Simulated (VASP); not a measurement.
A run of VASP 6.6.1 is set up as follows.

File INCAR:

```
SYSTEM = BaTiO3
  PREC = Accurate
  ENCUT = 600
  EDIFF = 1E-6
  ISMEAR = 0
  SIGMA = 0.05
  LREAL = .FALSE.
  LASPH = .TRUE.
  NELM = 120
  ALGO = Normal
  ISIF = 2
  LWAVE = .FALSE.
  LCHARG = .TRUE.
  GGA = PE
  LELF = .TRUE.
  LVHAR = .TRUE.
  NBANDS = 28
  GGA_COMPAT = .FALSE.
```

Contents of KPOINTS:

```
Automatic mesh
0
G
  6 6 6
  0 0 0
```

Contents of POSCAR:

```
BaTiO3
1.0
    3.9712640078      0.0000000000      0.0000000000
    0.0000000000      3.9712640078      0.0000000000
    0.0000000000      0.0000000000      4.0759511004
Ba Ti O
1 1 3
Direct
    0.0000000000      0.0000000000     -0.0028535730
    0.5000000000      0.5000000000      0.4807233658
    0.5000000000      0.5000000000      0.0297976145
    0.5000000000      0.0000000000      0.5176662963
    0.0000000000      0.5000000000      0.5176662963
```

Potentials or basis: VASP PAW PBE potentials, release 64 (Ba_sv, Ti_sv, O).

Launch:

```bash
$ cat potpaw_PBE.64/Ba_sv/POTCAR potpaw_PBE.64/Ti_sv/POTCAR potpaw_PBE.64/O/POTCAR > POTCAR
$ mpirun -np 1 vasp_std > vasp.out
```

**Question.** Predict the largest force.

**Answer.** 0.060 eV/Å.

**Question.** Predict the pressure.

**Answer.** 5.6 GPa.

Forces in eV/Å, atoms in the order of the input:
```
Ba   0.000  0.000  0.035
Ti   0.000  0.000  0.060
O    0.000  0.000 -0.060
O    0.000  0.000 -0.018
O    0.000  0.000 -0.018
```

Caveat: the cell stands under pressure.

Run time: the PBE single point behind this (5 atoms in its input) took 2 min on one MPI rank of virtual AMD Turin. The host was shared with other jobs, which can slow a run.
